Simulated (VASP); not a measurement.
**Sb: single point with r2SCAN+rVV10**

The system is Sb, a slab with vacuum.

```
Sb
1.0
     4.03882    0.00000    0.00000
    -2.01941    3.49772    0.00000
     0.00000    0.00000   25.21000
Sb
2
Cartesian
  0.0000 2.3318 16.0981
  2.0194 1.1659 17.7316
```

| Quantity | Value |
| --- | --- |
| Program | VASP 6.6.1 |
| Task | single point |
| Functional | r2SCAN |
| Dispersion | rVV10 |
| Potentials or basis | VASP PAW PBE potentials, release 64 (Sb) |
| Cutoff | 440 eV |
| k mesh | 12 × 12 × 1 |
| Occupations | gaussian, width 0.04 eV |
| Spin | no spin polarisation |

```
Largest force          : 0.134 eV/Å
Band gap on the k mesh : 1.43 eV (least direct gap 2.11 eV)
```

Forces on the atoms (eV/Å):
```
Sb   0.000  0.000 -0.134
Sb   0.000  0.000  0.134
```

Levels at points of the mesh, in eV from the valence-band top:
```csv
k point,band 1,band 2,band 3,band 4,band 5,band 6,band 7,band 8,band 9,band 10
"(0.00, 0.00, 0.00)",-12.11,-6.57,-0.78,0.00,0.00,2.11,3.04,3.04,4.73,4.96
"(0.50, 0.00, 0.00)",-9.93,-8.17,-3.23,-1.76,-1.65,1.84,2.60,3.87,5.41,7.52
```

Wall time 14 min on 1 thread of Intel Xeon 8481C, with other jobs on the host, peak memory 0.9 GiB.

Caveat: the PAW data sets were made with another functional, which shifts forces and pressure a little; spin-orbit coupling is left out, which moves the levels of the heavy elements.
